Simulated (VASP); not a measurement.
Set up this calculation in VASP 6.6.1, as the native input.

```
Task                   : relaxation of cell and atoms
Functional             : PBE
Potentials or basis    : VASP PAW PBE potentials, release 64 (Sr_sv, B)
Cutoff                 : 500 eV
k mesh                 : 4 × 4 × 4
Occupations            : gaussian, width 0.1 eV
Spin                   : no spin polarisation
Dipole correction      : no
Further INCAR settings : ALGO = Normal; EDIFF = 1e-07; IBRION = 2; EDIFFG = -0.04; NSW = 90; ISIF = 3
```

The structure of SrB2 lies in POSCAR:

```
SrB2
1.0
    0.0000000000      3.5992124100      3.5992124100
    3.5992124100      0.0000000000      3.5992124100
    3.5992124100      3.5992124100      0.0000000000
Sr B
2 4
Direct
    0.2500000000      0.2500000000      0.2500000000
    0.0000000000      0.0000000000      0.0000000000
    0.6250000000      0.6250000000      0.6250000000
    0.1250000000      0.6250000000      0.6250000000
    0.6250000000      0.1250000000      0.6250000000
    0.6250000000      0.6250000000      0.1250000000
```

The cell was generated, and may not be a known phase.

One way to write it, as run:

INCAR

```
PREC     = Accurate       # precision mode
ENCUT    = 500            # plane-wave cutoff, eV
EDIFF    = 1E-7           # SCF threshold, eV
ISMEAR   = 0              # smearing method
SIGMA    = 0.1            # smearing width, eV
LREAL    = False          # projectors in reciprocal space
LASPH    = True           # aspherical terms in the spheres
NELM     = 120            # most SCF steps
ALGO     = Normal         # electronic algorithm
ISIF     = 3              # what is computed and relaxed
LWAVE    = False          # write WAVECAR
LCHARG   = False          # write CHGCAR
GGA      = PE             # functional
IBRION   = 2              # ionic algorithm
NSW      = 90             # ionic steps
EDIFFG   = -0.04          # ionic threshold
GGA_COMPAT= False        
NELMIN   = 4
```

KPOINTS

```
Automatic mesh
0
Gamma
  4 4 4
```

Potentials or basis: VASP PAW PBE potentials, release 64 (Sr_sv, B).

Run with:

```sh
$ cat potpaw_PBE.64/Sr_sv/POTCAR potpaw_PBE.64/B/POTCAR > POTCAR
$ mpirun -np 1 vasp_std > vasp.out
```

It gave:

```yaml
Relaxed_volume: 13.56 Å³/atom
Relaxed_cell: a = 4.863 Å, b = 4.863 Å, c = 4.863 Å, α = 60.00°, β = 60.00°, γ = 60.00°
Space_group_after_relaxing_to_0.1_Å: Fd-3m (No. 227)
Energy_gained_by_relaxing: 62.8 meV/atom
Ionic_steps: 3
Pressure_after_relaxing: 0.0 GPa
Band_gap_on_the_k_mesh: zero (bands 16 and 17 overlap by 3.17 eV)
```

Caveat: the k points lie up to 0.40 Å⁻¹ apart in the final cell, too coarse for converged energies and pressures of a metal.

It took 76 s on 1 thread of Intel Xeon 8259CL (shared host), peak memory 0.24 GiB.
